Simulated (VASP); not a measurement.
# Zr2Pb3C3 (R-3m) in VASP: single point with PBE

Aim: the single point of Zr2Pb3C3 with PBE.

Everything below comes from runs of VASP 6.6.1. Logs are shortened: lines on timing, memory, paths and dates and some standing lists are left out, and cuts for length are marked.

## 1. The cell of the first run

It takes space group R-3m (No. 166, trigonal). The conventional cell has a = 9.920 Å, b = 9.920 Å, c = 9.493 Å, α = 90.00°, β = 90.00°, γ = 120.00°. Within 2.7 Å of Zr (site symmetry 3m) lie 1 C at 2.03 Å. Pb (site symmetry 2/m) has 2 Zr at 2.87 Å and 2 C at 3.42 Å within 3.8 Å. C (site symmetry 3m) has 1 C at 1.30 Å within 1.7 Å. C (site symmetry -3m) has 2 C at 1.30 Å within 1.7 Å.

The cell was generated, and may not be a known phase.

## 2. Single point, PBE

The input, INCAR:

```
SYSTEM = Zr2Pb3C3
PREC = Accurate
ENCUT = 600
EDIFF = 1E-6
ISMEAR = 0
SIGMA = 0.2
LREAL = .FALSE.
LASPH = .TRUE.
NELM = 120
ALGO = Normal
ISIF = 2
LWAVE = .FALSE.
LCHARG = .FALSE.
GGA = PE
NBANDS = 49
GGA_COMPAT = .FALSE.
```

The input, KPOINTS:

```
regular mesh
0
G
  3 3 3
  0 0 0
```

The input, POSCAR:

```
Zr2Pb3C3
1.0
    4.9598860648      2.8635915562      3.1641938712
   -4.9598860648      2.8635915562      3.1641938712
    0.0000000000     -5.7271831078      3.1641938753
Zr Pb C
2 3 3
Direct
    0.3504872793      0.3504872793      0.3504872793
    0.6495127207      0.6495127207      0.6495127207
    0.5000000000      0.5000000000      0.0000000000
    0.0000000000      0.5000000000      0.5000000000
    0.5000000000      0.0000000000      0.5000000000
    0.1365934432      0.1365934432      0.1365934432
    0.8634065568      0.8634065568      0.8634065568
    0.0000000000      0.0000000000      0.0000000000
```

Potentials or basis: VASP PAW PBE potentials, release 64 (Zr_sv, Pb_d, C).

Started as:

```bash
$ cat potpaw_PBE.64/Zr_sv/POTCAR potpaw_PBE.64/Pb_d/POTCAR potpaw_PBE.64/C/POTCAR > POTCAR
$ mpirun -np 1 vasp_std > vasp.out
```

OUTCAR:

```text
SYSTEM = Zr2Pb3C3
   PREC = Accurate
   ENCUT = 600
   EDIFF = 1E-6
   ISMEAR = 0
   LREAL = .FALSE.
   LASPH = .TRUE.
   NELM = 120
   ISIF = 2
   GGA = PE

 ion  position               nearest neighbor table
   1  0.350  0.350  0.350-   6 2.03   2 2.84   5 2.87   4 2.87   3 2.87
   2  0.650  0.650  0.650-   7 2.03   1 2.84   5 2.87   4 2.87   3 2.87
   3  0.500  0.500  0.000-   1 2.87   2 2.87
   4  0.000  0.500  0.500-   1 2.87   2 2.87
   5  0.500  0.000  0.500-   1 2.87   2 2.87
   6  0.137  0.137  0.137-   8 1.30   1 2.03
   7  0.863  0.863  0.863-   8 1.30   2 2.03
   8  0.000  0.000  0.000-   6 1.30   7 1.30

  LATTYP: Found a trigonal (rhomboedric) cell.
 ALAT       =     6.5431452094
 COS(alpha) =    -0.1492123359

  Lattice vectors:

 A1 = (   4.9598860648,   2.8635915562,   3.1641938712)
 A2 = (  -4.9598860648,   2.8635915562,   3.1641938712)
 A3 = (   0.0000000000,  -5.7271831078,   3.1641938753)

Analysis of symmetry for initial positions (statically):
=====================================================================
 Subroutine PRICEL returns:
 Original cell was already a primitive cell.

 Routine SETGRP: Setting up the symmetry group for a
 trigonal (rhombohedral) supercell.

 Subroutine GETGRP returns: Found 12 space group operations
 (whereof 12 operations were pure point group operations)
 out of a pool of 12 trial point group operations.

The static configuration has the point symmetry D_3d.

Analysis of symmetry for dynamics (positions and initial velocities):
=====================================================================
 Subroutine PRICEL returns:
 Original cell was already a primitive cell.

 Routine SETGRP: Setting up the symmetry group for a
 trigonal (rhombohedral) supercell.

 Subroutine GETGRP returns: Found 12 space group operations
 (whereof 12 operations were pure point group operations)
 out of a pool of 12 trial point group operations.

The dynamic configuration has the point symmetry D_3d.

 Subroutine INISYM returns: Found 12 space group operations
 (whereof 12 operations are pure point group operations),
 and found     1 'primitive' translations

----------------------------------------------------------------------------------------

                                     Primitive cell

  volume of cell :     269.6479

  direct lattice vectors                    reciprocal lattice vectors
     4.959886065  2.863591556  3.164193871     0.100808767  0.058201969  0.105345420
    -4.959886065  2.863591556  3.164193871    -0.100808767  0.058201969  0.105345420
     0.000000000 -5.727183108  3.164193875     0.000000000 -0.116403938  0.105345420

  length of vectors
     6.543145209  6.543145209  6.543145209     0.156995332  0.156995332  0.156995332

  position of ions in fractional coordinates (direct lattice)
     0.350487279  0.350487279  0.350487279
     0.649512721  0.649512721  0.649512721
     0.500000000  0.500000000  0.000000000
     0.000000000  0.500000000  0.500000000
     0.500000000  0.000000000  0.500000000
     0.136593443  0.136593443  0.136593443
     0.863406557  0.863406557  0.863406557
     0.000000000  0.000000000  0.000000000

  ion indices of the primitive-cell ions
   primitive index   ion index
                 1           1
                 2           2
                 3           3
                 4           4
                 5           5
                 6           6
                 7           7
                 8           8

----------------------------------------------------------------------------------------

 KPOINTS: regular mesh

Automatic generation of k-mesh.
 Grid dimensions read from file:
 generate k-points for:    3    3    3

 Generating k-lattice:

  Cartesian coordinates                     Fractional coordinates (reciprocal lattice)
     0.033602922  0.019400656  0.035115140     0.333333333  0.000000000  0.000000000
    -0.033602922  0.019400656  0.035115140     0.000000000  0.333333333  0.000000000
     0.000000000 -0.038801313  0.035115140     0.000000000  0.000000000  0.333333333

  Length of vectors
     0.052331777  0.052331777  0.052331777

  Shift w.r.t. Gamma in fractional coordinates (k-lattice)
     0.000000000  0.000000000  0.000000000

 Subroutine IBZKPT returns following result:
 ===========================================

 Found      6 irreducible k-points:

 Following reciprocal coordinates:
            Coordinates               Weight
  0.000000  0.000000  0.000000      1.000000
  0.333333  0.000000  0.000000      6.000000
  0.333333  0.333333  0.000000      6.000000
 -0.333333  0.333333  0.000000      6.000000
  0.333333  0.333333  0.333333      2.000000
 -0.333333  0.333333  0.333333      6.000000
   k-points           NKPTS =      6   k-points in BZ     NKDIM =      6   number of bands    NBANDS=     49
   number of dos      NEDOS =    301   number of ions     NIONS =      8
   total plane-waves  NPLWV = 157464
   dimension x,y,z NGX =    54 NGY =   54 NGZ =   54
   dimension x,y,z NGXF=   108 NGYF=  108 NGZF=  108
   ions per type =               2   3   3
   NGX,Y,Z   is equivalent  to a cutoff of  13.72, 13.72, 13.72 a.u.
   NGXF,Y,Z  is equivalent  to a cutoff of  27.44, 27.44, 27.44 a.u.
 SYSTEM =  Zr2Pb3C3
   PREC   = accura    normal or accurate (medium, high low for compatibility)
   ISTART =      0    job   : 0-new  1-cont  2-samecut
   ICHARG =      2    charge: 1-file 2-atom 10-const
   ISPIN  =      1    spin polarized calculation?
   LNONCOLLINEAR =      F non collinear calculations
   LSORBIT =      F    spin-orbit coupling
   LASPH  =      T    aspherical Exc in radial PAW
   ENCUT  =  600.0 eV  44.10 Ry    6.64 a.u.  13.07 13.07 13.07*2*pi/ulx,y,z
   NELM   =    120;   NELMIN=  2; NELMDL= -5     # of ELM steps
   EDIFF  = 0.1E-05   stopping-criterion for ELM
   LREAL  =      F    real-space projection
[... 7 lines left out ...]
   TEBEG  =    0.0;   TEEND  =   0.0 temperature during run
   PSTRESS=    0.0 pullay stress
   NELECT =      78.0000    total number of electrons
   NUPDOWN=      -1.0000    fix difference up-down
   EMIN   =  10.00;   EMAX   =-10.00  energy-range for DOS
   EFERMI =   0.00;   METHOD = LEGACY
   ISMEAR =     0;   SIGMA  =   0.20  broadening in eV -4-tet -1-fermi 0-gaus
   EFERMI_NEDOS =   21; number of points for ismear=-14 and -15
   IALGO  =     38    algorithm
   IMIX   =      4    mixing-type and parameters
     AMIX     =   0.40;   BMIX     =  1.00
     AMIX_MAG =   1.60;   BMIX_MAG =  1.00
  volume/ion in A,a.u.               =      33.71       227.46
  Fermi-wavevector in a.u.,A,eV,Ry     =   1.082698  2.046003 15.949224  1.172235
  Thomas-Fermi vector in A             =   2.218746
   LORBIT       =      0    0 simple, 1 ext, 2 COOP (PROOUT), +10 PAW based schemes
   GGA     = PE    functional components
   LHFCALC =     F    Hartree Fock is set to
   AEXX    =    0.0000 exact exchange contribution
   IVDW    =     0    specifies the selected vdW correction
   LEPSILON=     F    determine dielectric tensor
   LRPA    =     F    only Hartree local field effects (RPA)
 non-spin polarized calculation
 Gauss-broadening in eV      SIGMA  =   0.20
  energy-cutoff  :      600.00
  volume of cell :      269.65
 maximum number of plane-waves:      9042
 NGX is ok and might be reduce to    54

 number of electron      77.9999996 magnetization

 Free energy of the ion-electron system (eV)
  ---------------------------------------------------
  ext. energy  EPLUGINS =         0.00000000
  ---------------------------------------------------
  free energy    TOTEN  =       -48.31500688 eV

  energy without entropy =      -48.17270667  energy(sigma->0) =      -48.24385678

 E-fermi :   2.4219     XC(G=0):  -7.8187

 val. band max:        2.3524998890   @ k =  -0.3333   0.3333   0.3333
 cond. band min:       2.5136422944   @ k =  -0.3333   0.3333   0.0000
 fundamental gap:      0.1611424054
 Fermi energy:         2.4218560708

 k-point     1 :       0.0000    0.0000    0.0000
  band No.  band energies     occupation
      1     -46.1424      2.00000
      2     -46.0462      2.00000
      3     -24.7278      2.00000
      4     -24.2289      2.00000
      5     -24.2289      2.00000
      6     -24.1567      2.00000
[... 41 lines left out ...]
     48       5.3039      0.00000
     49       5.9105      0.00000

 k-point     2 :       0.3333    0.0000    0.0000
  band No.  band energies     occupation
      1     -46.1422      2.00000
      2     -46.0463      2.00000
      3     -24.7274      2.00000
      4     -24.2391      2.00000
      5     -24.2292      2.00000
      6     -24.1564      2.00000
[... 41 lines left out ...]
     48       5.2239      0.00000
     49       5.6575      0.00000

 k-point     3 :       0.3333    0.3333    0.0000
  band No.  band energies     occupation
      1     -46.1421      2.00000
      2     -46.0465      2.00000
      3     -24.7271      2.00000
      4     -24.2445      2.00000
      5     -24.2344      2.00000
      6     -24.1514      2.00000
[... 41 lines left out ...]
     48       5.4276      0.00000
     49       5.6978      0.00000

 k-point     4 :      -0.3333    0.3333    0.0000
  band No.  band energies     occupation
      1     -46.1421      2.00000
      2     -46.0465      2.00000
      3     -24.7272      2.00000
      4     -24.2441      2.00000
      5     -24.2345      2.00000
      6     -24.1512      2.00000
[... 41 lines left out ...]
     48       5.5075      0.00000
     49       5.9262      0.00000

 k-point     5 :       0.3333    0.3333    0.3333
  band No.  band energies     occupation
      1     -46.1419      2.00000
      2     -46.0466      2.00000
      3     -24.7269      2.00000
      4     -24.2448      2.00000
      5     -24.2448      2.00000
      6     -24.1411      2.00000
[... 41 lines left out ...]
     48       5.2798      0.00000
     49       6.4581      0.00000

 k-point     6 :      -0.3333    0.3333    0.3333
  band No.  band energies     occupation
      1     -46.1419      2.00000
      2     -46.0466      2.00000
      3     -24.7268      2.00000
      4     -24.2447      2.00000
      5     -24.2441      2.00000
      6     -24.1418      2.00000
[... 41 lines left out ...]
     48       5.6471      0.00000
     49       5.8507      0.00000

------------------------ aborting loop because EDIFF is reached ----------------------------------------

  FORCE on cell =-STRESS in cart. coord.  units (eV):
  Direction    XX          YY          ZZ          XY          YZ          ZX
  --------------------------------------------------------------------------------------
  -------------------------------------------------------------------------------------
  Total        0.8838739      0.8838739     -0.0262418      0.0000000     -0.0000000      0.0000000
  in kB        5.2517467      5.2517467     -0.1559220      0.0000000     -0.0000000      0.0000000
  external PRESSURE =       3.4491904 kB  Pullay stress =       0.0000000 kB

 VOLUME and BASIS-vectors are now :
 -----------------------------------------------------------------------------
  energy-cutoff  :      600.00
  volume of cell :      269.65
      direct lattice vectors                 reciprocal lattice vectors
     4.959886065  2.863591556  3.164193871     0.100808767  0.058201969  0.105345420
    -4.959886065  2.863591556  3.164193871    -0.100808767  0.058201969  0.105345420
     0.000000000 -5.727183108  3.164193875     0.000000000 -0.116403938  0.105345420

 POSITION                                       TOTAL-FORCE (eV/Angst)
 -----------------------------------------------------------------------------------
      0.00000      0.00000      3.32703        -0.000000      0.000000      0.002689
      0.00000      0.00000      6.16555        -0.000000     -0.000000     -0.002689
      0.00000      2.86359      3.16419         0.000000      0.000000      0.000000
     -2.47994     -1.43180      3.16419        -0.000000     -0.000000      0.000000
      2.47994     -1.43180      3.16419         0.000000      0.000000      0.000000
      0.00000      0.00000      1.29662        -0.000000     -0.000000     -0.016054
      0.00000      0.00000      8.19596        -0.000000      0.000000      0.016054
      0.00000      0.00000      0.00000        -0.000000      0.000000      0.000000
 -----------------------------------------------------------------------------------
    total drift:                               -0.000000     -0.000000      0.000000

  FREE ENERGIE OF THE ION-ELECTRON SYSTEM (eV)
  ---------------------------------------------------
  free  energy   TOTEN  =       -48.3150068805 eV

  energy  without entropy=      -48.1727066729  energy(sigma->0) =      -48.24385678
```

Run time: 5.1 min. Hardware: 1 thread of Intel Xeon 8259CL, shared host; peak memory 0.44 GiB.

Results:

```
Free energy            : -48.3150 eV
Pressure               : 0.3 GPa
Largest force          : 0.016 eV/Å
Band gap on the k mesh : zero (bands 39 and 40 overlap by 0.15 eV)
```

Forces in eV/Å, atoms in the order of the input:
```
Zr   0.000  0.000  0.003
Zr   0.000  0.000 -0.003
Pb   0.000  0.000  0.000
Pb   0.000  0.000  0.000
Pb   0.000  0.000  0.000
C    0.000  0.000 -0.016
C    0.000  0.000  0.016
C    0.000  0.000  0.000
```

Levels at points of the mesh, in eV from the Fermi level:
```
           k point  band 37  band 38  band 39  band 40  band 41  band 42
(0.00, 0.00, 0.00)    -0.62    -0.34    -0.34     0.53     0.53     0.55
```

Caveat: spin-orbit coupling is left out, which moves the levels of the heavy elements.

The gap in the log of VASP goes by the Fermi energy; the results here count the filled bands.